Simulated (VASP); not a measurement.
# SrCa5N4 (Pm) in VASP: single point with PBE

Aim: the single point of SrCa5N4 with PBE.

All numbers are computed with VASP 6.6.1; they aren't measurements. Logs are shortened: lines on timing, memory, paths and dates and some standing lists are left out, and cuts for length are marked.

## 1. The cell of the first run

It takes space group Pm (No. 6, monoclinic). The conventional cell has a = 5.933 Å, b = 8.873 Å, c = 7.748 Å, α = 90.00°, β = 92.29°, γ = 90.00°. Within 3.2 Å of Sr (site symmetry m) lie 4 N at 2.45 to 2.67 Å. Sr (site symmetry m) has 4 N at 2.41 to 2.69 Å within 3.2 Å. Ca (site symmetry 1) has 4 N at 2.32 to 3.06 Å and 4 Ca at 3.14 to 3.36 Å and 1 Sr at 3.37 Å within 3.4 Å. Within 3.2 Å of Ca (site symmetry 1) lie 4 N at 2.33 to 3.07 Å and 2 Ca at 3.15 to 3.17 Å. Ca (site symmetry 1) has 4 N at 2.35 to 3.13 Å and 4 Ca at 3.14 to 3.39 Å and 1 Sr at 3.40 Å within 3.5 Å. Ca (site symmetry 1) has 4 N at 2.33 to 3.09 Å and 4 Ca at 3.15 to 3.40 Å and 1 Sr at 3.39 Å within 3.4 Å. Within 3.0 Å of Ca (site symmetry m) lie 4 N at 2.29 to 2.57 Å. Within 3.0 Å of Ca (site symmetry m) lie 4 N at 2.28 to 2.59 Å.

## 2. Single point, PBE (strained and its atoms moved)

INCAR

```
SYSTEM = SrCa5N4
PREC = Accurate ; ENCUT = 520
EDIFF = 1E-6 ; ISMEAR = 0
SIGMA = 0.05 ; LREAL = Auto
LASPH = .True. ; NELM = 60
ALGO = Normal ; ISIF = 2
LWAVE = .False. ; LCHARG = .True.
GGA = PE ; LELF = .True.
LVHAR = .True. ; NBANDS = 96
LUSENCCL = .False.
```

KPOINTS

```
Automatic mesh
0
Gamma
  6 4 6
  0 0 0
```

POSCAR

```
SrCa5N4
1.0
    7.7469582771      0.0000000000     -0.1539722200
    0.0000000000      8.8727727496      0.0000000000
   -0.1190781000      0.0000000000      5.9317564734
Sr Ca N
2 10 8
Direct
    0.0014950179      0.5000000000      0.2719827416
    0.4978742848      0.0000000000      0.7290547589
    0.2504765985      0.3115045222      0.7468198504
    0.2504765985      0.6884954778      0.7468198504
    0.7494546782      0.3105706443      0.7487292229
    0.7494546782      0.6894293557      0.7487292229
    0.2503849583      0.1844433140      0.2533904864
    0.2503849583      0.8155566860      0.2533904864
    0.7505718050      0.1871638166      0.2507098597
    0.7505718050      0.8128361834      0.2507098597
    0.4978371659      0.5000000000      0.2553551439
    0.0046949082      0.0000000000      0.7468208616
    0.7433426734      0.5000000000      0.0210204532
    0.2571410663      0.5000000000      0.0190269568
    0.7531498078      0.0000000000      0.9752899100
    0.2509279503      0.0000000000      0.9695080000
    0.4957020409      0.2585729171      0.4930611748
    0.4957020409      0.7414270829      0.4930611748
    0.0001784818      0.2462763141      0.5132599929
    0.0001784818      0.7537236859      0.5132599929
```

Potentials or basis: VASP PAW PBE potentials, release 64 (Sr_sv, Ca_sv, N).

Started as:

```bash
$ cat potpaw_PBE.64/Sr_sv/POTCAR potpaw_PBE.64/Ca_sv/POTCAR potpaw_PBE.64/N/POTCAR > POTCAR
$ mpirun -np 1 vasp_std > vasp.out
```

OUTCAR:

```text
SYSTEM = SrCa5N4
   PREC = Accurate
   ENCUT = 520
   EDIFF = 1E-6
   ISMEAR = 0
   LREAL = Auto
   LASPH = .True.
   NELM = 60
   ISIF = 2
   GGA = PE

 ion  position               nearest neighbor table
   1  0.001  0.500  0.272-  13 2.45  14 2.53  19 2.67  20 2.67   9 3.39  10 3.39   7 3.40   8 3.40
                             3 3.74   4 3.74  11 3.85   6 3.88   5 3.88  11 3.90   6 3.97   5 3.97
   2  0.498  0.000  0.729-  15 2.41  16 2.43  17 2.69  18 2.69   3 3.37   4 3.37   5 3.37   6 3.37
                             7 3.73   8 3.73  12 3.83  10 3.88   9 3.88  12 3.92  10 3.96   9 3.96
   3  0.250  0.312  0.747-  14 2.32  19 2.41   7 3.14   2 3.37   1 3.74   1 4.09
   4  0.250  0.688  0.747-  14 2.32  20 2.41   8 3.14   2 3.37   1 3.74   1 4.09
   5  0.749  0.311  0.749-  13 2.33   9 3.15   9 3.17   2 3.37   1 3.88   1 3.97
   6  0.749  0.689  0.749-  13 2.33  10 3.15  10 3.17   2 3.37   1 3.88   1 3.97
   7  0.250  0.184  0.253-  16 2.35  17 2.42   3 3.14   1 3.40   2 3.73   2 4.06
   8  0.250  0.816  0.253-  16 2.35  18 2.42   4 3.14   1 3.40   2 3.73   2 4.06
   9  0.751  0.187  0.251-  15 2.33   5 3.15   5 3.17   1 3.39   2 3.88   2 3.96
  10  0.751  0.813  0.251-  15 2.33   6 3.15   6 3.17   1 3.39   2 3.88   2 3.96
  11  0.498  0.500  0.255-  14 2.29  13 2.40   1 3.85   1 3.90
  12  0.005  0.000  0.747-  16 2.28  15 2.42   2 3.83   2 3.92
  13  0.743  0.500  0.021-   5 2.33   6 2.33  11 2.40   1 2.45
  14  0.257  0.500  0.019-  11 2.29   4 2.32   3 2.32   1 2.53
  15  0.753  0.000  0.975-   9 2.33  10 2.33   2 2.41  12 2.42
  16  0.251  0.000  0.970-  12 2.28   8 2.35   7 2.35   2 2.43
  17  0.496  0.259  0.493-   7 2.42   2 2.69
  18  0.496  0.741  0.493-   8 2.42   2 2.69
  19  0.000  0.246  0.513-   3 2.41   1 2.67
  20  0.000  0.754  0.513-   4 2.41   1 2.67

  LATTYP: Found a simple monoclinic cell.
 ALAT       =     5.9329515803
 B/A-ratio  =     1.4955073591
 C/A-ratio  =     1.3060090133
 COS(beta)  =    -0.0399339277

  Lattice vectors:

 A1 = (  -0.1190781000,   0.0000000000,   5.9317564734)
 A2 = (   0.0000000000,  -8.8727727496,   0.0000000000)
 A3 = (   7.7469582771,   0.0000000000,  -0.1539722200)

Analysis of symmetry for initial positions (statically):
=====================================================================
 Subroutine PRICEL returns:
 Original cell was already a primitive cell.

 Routine SETGRP: Setting up the symmetry group for a
 simple monoclinic supercell.

 Subroutine GETGRP returns: Found  2 space group operations
 (whereof  2 operations were pure point group operations)
 out of a pool of  4 trial point group operations.

The static configuration has the point symmetry C_1h.

Analysis of symmetry for dynamics (positions and initial velocities):
=====================================================================
 Subroutine PRICEL returns:
 Original cell was already a primitive cell.

 Routine SETGRP: Setting up the symmetry group for a
 simple monoclinic supercell.

 Subroutine GETGRP returns: Found  2 space group operations
 (whereof  2 operations were pure point group operations)
 out of a pool of  4 trial point group operations.

The dynamic configuration has the point symmetry C_1h.

 Subroutine INISYM returns: Found  2 space group operations
 (whereof  2 operations are pure point group operations),
 and found     1 'primitive' translations

----------------------------------------------------------------------------------------

                                     Primitive cell

  volume of cell :     407.5685

  direct lattice vectors                    reciprocal lattice vectors
     7.746958277  0.000000000 -0.153972220     0.129134444 -0.000000000  0.002592332
     0.000000000  8.872772750  0.000000000    -0.000000000  0.112704340 -0.000000000
    -0.119078100  0.000000000  5.931756473     0.003351978 -0.000000000  0.168651419

  length of vectors
     7.748488239  8.872772750  5.932951580     0.129160461  0.112704340  0.168684726

  position of ions in fractional coordinates (direct lattice)
     0.001495018  0.500000000  0.271982742
     0.497874285  0.000000000  0.729054759
     0.250476599  0.311504522  0.746819850
     0.250476599  0.688495478  0.746819850
     0.749454678  0.310570644  0.748729223
     0.749454678  0.689429356  0.748729223
[... 12 lines left out ...]
     0.000178482  0.246276314  0.513259993
     0.000178482  0.753723686  0.513259993

  ion indices of the primitive-cell ions
   primitive index   ion index
                 1           1
                 2           2
                 3           3
                 4           4
                 5           5
                 6           6
[... 12 lines left out ...]
                19          19
                20          20

----------------------------------------------------------------------------------------

 KPOINTS: Automatic mesh

Automatic generation of k-mesh.
 Grid dimensions read from file:
 generate k-points for:    6    4    6

 Generating k-lattice:

  Cartesian coordinates                     Fractional coordinates (reciprocal lattice)
     0.021522407 -0.000000000  0.000432055     0.166666667  0.000000000  0.000000000
    -0.000000000  0.028176085 -0.000000000     0.000000000  0.250000000  0.000000000
     0.000558663 -0.000000000  0.028108570     0.000000000  0.000000000  0.166666667

  Length of vectors
     0.021526744  0.028176085  0.028114121

  Shift w.r.t. Gamma in fractional coordinates (k-lattice)
     0.000000000  0.000000000  0.000000000

 Subroutine IBZKPT returns following result:
 ===========================================

 Found     60 irreducible k-points:

 Following reciprocal coordinates:
            Coordinates               Weight
  0.000000  0.000000  0.000000      1.000000
  0.166667  0.000000  0.000000      2.000000
  0.333333  0.000000  0.000000      2.000000
  0.500000  0.000000  0.000000      1.000000
  0.000000  0.250000  0.000000      2.000000
  0.166667  0.250000  0.000000      4.000000
[... 16 lines left out ...]
 -0.333333  0.250000  0.166667      4.000000
 -0.166667  0.250000  0.166667      4.000000
 [... further k-points ...]
   k-points           NKPTS =     60   k-points in BZ     NKDIM =     60   number of bands    NBANDS=     96
   number of dos      NEDOS =    301   number of ions     NIONS =     20
   total plane-waves  NPLWV = 201600
   dimension x,y,z NGX =    60 NGY =   70 NGZ =   48
   dimension x,y,z NGXF=   120 NGYF=  140 NGZF=   96
   ions per type =               2  10   8
   NGX,Y,Z   is equivalent  to a cutoff of  12.87, 13.12, 13.45 a.u.
   NGXF,Y,Z  is equivalent  to a cutoff of  25.75, 26.23, 26.90 a.u.
 SYSTEM =  SrCa5N4
   PREC   = accura    normal or accurate (medium, high low for compatibility)
   ISTART =      0    job   : 0-new  1-cont  2-samecut
   ICHARG =      2    charge: 1-file 2-atom 10-const
   ISPIN  =      1    spin polarized calculation?
   LNONCOLLINEAR =      F non collinear calculations
   LSORBIT =      F    spin-orbit coupling
   LASPH  =      T    aspherical Exc in radial PAW
   ENCUT  =  520.0 eV  38.22 Ry    6.18 a.u.  14.41 16.50 11.03*2*pi/ulx,y,z
   NELM   =     60;   NELMIN=  2; NELMDL= -5     # of ELM steps
   EDIFF  = 0.1E-05   stopping-criterion for ELM
   LREAL  =      T    real-space projection
   EDIFFG = 0.1E-04   stopping-criterion for IOM
   NSW    =      0    number of steps for IOM
   IBRION =     -1    ionic relax: 0-MD 1-quasi-New 2-CG
   NFREE  =      0    steps in history (QN), initial steepest desc. (CG)
   ISIF   =      2    stress and relaxation
   ISYM   =      2    0-nonsym 1-usesym 2-fastsym
   POTIM  = 0.5000    time-step for ionic-motion
   TEBEG  =    0.0;   TEEND  =   0.0 temperature during run
   PSTRESS=    0.0 pullay stress
   NELECT =     160.0000    total number of electrons
   NUPDOWN=      -1.0000    fix difference up-down
   EMIN   =  10.00;   EMAX   =-10.00  energy-range for DOS
   EFERMI =   0.00;   METHOD = LEGACY
   ISMEAR =     0;   SIGMA  =   0.05  broadening in eV -4-tet -1-fermi 0-gaus
   EFERMI_NEDOS =   21; number of points for ismear=-14 and -15
   IALGO  =     38    algorithm
   IMIX   =      4    mixing-type and parameters
     AMIX     =   0.40;   BMIX     =  1.00
     AMIX_MAG =   1.60;   BMIX_MAG =  1.00
  volume/ion in A,a.u.               =      20.38       137.52
  Fermi-wavevector in a.u.,A,eV,Ry     =   1.198711  2.265236 19.550334  1.436909
  Thomas-Fermi vector in A             =   2.334593
   LORBIT       =      0    0 simple, 1 ext, 2 COOP (PROOUT), +10 PAW based schemes
   GGA     = PE    functional components
   LHFCALC =     F    Hartree Fock is set to
   AEXX    =    0.0000 exact exchange contribution
   IVDW    =     0    specifies the selected vdW correction
   LEPSILON=     F    determine dielectric tensor
   LRPA    =     F    only Hartree local field effects (RPA)
 non-spin polarized calculation
 Gauss-broadening in eV      SIGMA  =   0.05
  energy-cutoff  :      520.00
  volume of cell :      407.57
 maximum number of plane-waves:     11014
 NGX is ok and might be reduce to    60
   NGX = 29   NGY = 33   NGZ = 23

 number of electron     160.0000013 magnetization

 Free energy of the ion-electron system (eV)
  ---------------------------------------------------
  ext. energy  EPLUGINS =         0.00000000
  ---------------------------------------------------
  free energy    TOTEN  =      -101.66738734 eV

  energy without entropy =     -101.66738734  energy(sigma->0) =     -101.66738734

 E-fermi :   2.6013     XC(G=0):  -9.1737

 val. band max:        2.4160566231   @ k =   0.0000   0.0000   0.0000
 cond. band min:       2.7860699528   @ k =   0.0000   0.0000   0.0000
 fundamental gap:      0.3700133297
 Fermi energy:         2.6012567627

 k-point     1 :       0.0000    0.0000    0.0000
  band No.  band energies     occupation
      1     -37.3888      2.00000
      2     -37.3690      2.00000
      3     -37.3546      2.00000
      4     -37.3315      2.00000
      5     -37.2313      2.00000
      6     -37.2139      2.00000
[... 84 lines left out ...]
     91       5.8949      0.00000
     92       6.2674      0.00000

 k-point     2 :       0.1667    0.0000    0.0000
  band No.  band energies     occupation
      1     -37.3887      2.00000
      2     -37.3689      2.00000
      3     -37.3547      2.00000
      4     -37.3315      2.00000
      5     -37.2313      2.00000
      6     -37.2139      2.00000
[... 2079 lines left out ...]
     91       5.8134      0.00000
     92       5.9819      0.00000

 k-point    24 :      -0.1667    0.2500    0.1667
  band No.  band energies     occupation
      1     -37.3867      2.00000
      2     -37.3677      2.00000
      3     -37.3535      2.00000
      4     -37.3307      2.00000
      5     -37.2326      2.00000
      6     -37.2161      2.00000
[... 84 lines left out ...]
     91       5.8682      0.00000
     92       6.0553      0.00000

 [... further k-points ...]

 [bands above 92 left out]

------------------------ aborting loop because EDIFF is reached ----------------------------------------

  FORCE on cell =-STRESS in cart. coord.  units (eV):
  Direction    XX          YY          ZZ          XY          YZ          ZX
  --------------------------------------------------------------------------------------
  -------------------------------------------------------------------------------------
  Total       -1.7855972     -2.3811884      0.3740622      0.0000000      0.0000000      3.3611347
  in kB       -7.0192950     -9.3606016      1.4704621      0.0000000      0.0000000     13.2128325
  external PRESSURE =      -4.9698115 kB  Pullay stress =       0.0000000 kB

 VOLUME and BASIS-vectors are now :
 -----------------------------------------------------------------------------
  energy-cutoff  :      520.00
  volume of cell :      407.57
      direct lattice vectors                 reciprocal lattice vectors
     7.746958277  0.000000000 -0.153972220     0.129134444 -0.000000000  0.002592332
     0.000000000  8.872772750  0.000000000    -0.000000000  0.112704340 -0.000000000
    -0.119078100  0.000000000  5.931756473     0.003351978 -0.000000000  0.168651419

 POSITION                                       TOTAL-FORCE (eV/Angst)
 -----------------------------------------------------------------------------------
     -0.02081      4.43639      1.61311         0.185012      0.000000     -0.052726
      3.77020      0.00000      4.24792         0.058092      0.000000     -0.238892
      1.85150      2.76391      4.39139         0.165482      0.128702     -0.027395
      1.85150      6.10886      4.39139         0.165482     -0.128702     -0.027395
      5.71684      2.75562      4.32588         0.020324      0.136617     -0.199558
      5.71684      6.11715      4.32588         0.020324     -0.136617     -0.199558
[... 12 lines left out ...]
     -0.05974      2.18515      3.04451        -0.102243     -0.214432     -0.174797
     -0.05974      6.68762      3.04451        -0.102243      0.214432     -0.174797
 -----------------------------------------------------------------------------------
    total drift:                                0.000858      0.000000     -0.002040

  FREE ENERGIE OF THE ION-ELECTRON SYSTEM (eV)
  ---------------------------------------------------
  free  energy   TOTEN  =      -101.6673873399 eV

  energy  without entropy=     -101.6673873394  energy(sigma->0) =     -101.66738734
```

It took 4 min on 1 × NVIDIA H100 80GB with 1 thread of AMD EPYC 7R13 (Zen 3), shared host; peak memory 2.4 GiB.

Results:

```
Free energy            : -101.6674 eV
Pressure               : -0.5 GPa
Largest force          : 0.515 eV/Å
Band gap on the k mesh : 0.37 eV
```

Forces in eV/Å, atoms in the order of the input:
```
Sr   0.185  0.000 -0.053
Sr   0.058  0.000 -0.239
Ca   0.165  0.129 -0.027
Ca   0.165 -0.129 -0.027
Ca   0.020  0.137 -0.200
Ca   0.020 -0.137 -0.200
Ca  -0.091  0.187  0.056
Ca  -0.091 -0.187  0.056
Ca  -0.113  0.077  0.285
Ca  -0.113 -0.077  0.285
Ca   0.241  0.000  0.101
Ca  -0.486  0.000 -0.172
N   -0.106  0.000  0.171
N   -0.423  0.000  0.136
N    0.460  0.000  0.038
N   -0.020  0.000  0.378
N    0.165 -0.135 -0.119
N    0.165  0.135 -0.119
N   -0.102 -0.214 -0.175
N   -0.102  0.214 -0.175
```

Levels at points of the mesh, in eV from the valence-band top:
| k point | band 77 | band 78 | band 79 | band 80 | band 81 | band 82 | band 83 | band 84 |
| --- | --- | --- | --- | --- | --- | --- | --- | --- |
| (0.00, 0.00, 0.00) | -0.36 | -0.33 | -0.25 | 0.00 | 0.37 | 1.58 | 1.74 | 1.86 |
| (0.50, 0.00, 0.00) | -0.53 | -0.49 | -0.29 | -0.26 | 1.59 | 1.61 | 1.87 | 1.92 |
| (0.00, 0.50, 0.00) | -0.44 | -0.39 | -0.17 | -0.05 | 1.64 | 1.71 | 1.82 | 1.84 |
| (0.50, 0.50, 0.00) | -0.33 | -0.29 | -0.28 | -0.21 | 1.83 | 1.83 | 1.84 | 1.94 |
| (0.00, 0.00, 0.50) | -0.44 | -0.38 | -0.36 | -0.21 | 1.43 | 1.82 | 1.87 | 2.06 |
| (0.50, 0.00, 0.50) | -0.62 | -0.60 | -0.54 | -0.49 | 1.54 | 1.58 | 2.18 | 2.21 |
| (0.00, 0.50, 0.50) | -0.44 | -0.38 | -0.37 | -0.21 | 1.81 | 1.96 | 2.26 | 2.29 |
| (0.50, 0.50, 0.50) | -0.63 | -0.59 | -0.56 | -0.51 | 1.87 | 1.91 | 1.93 | 1.98 |

Caveat: the cell differs from its parent crystal (strained and its atoms moved).
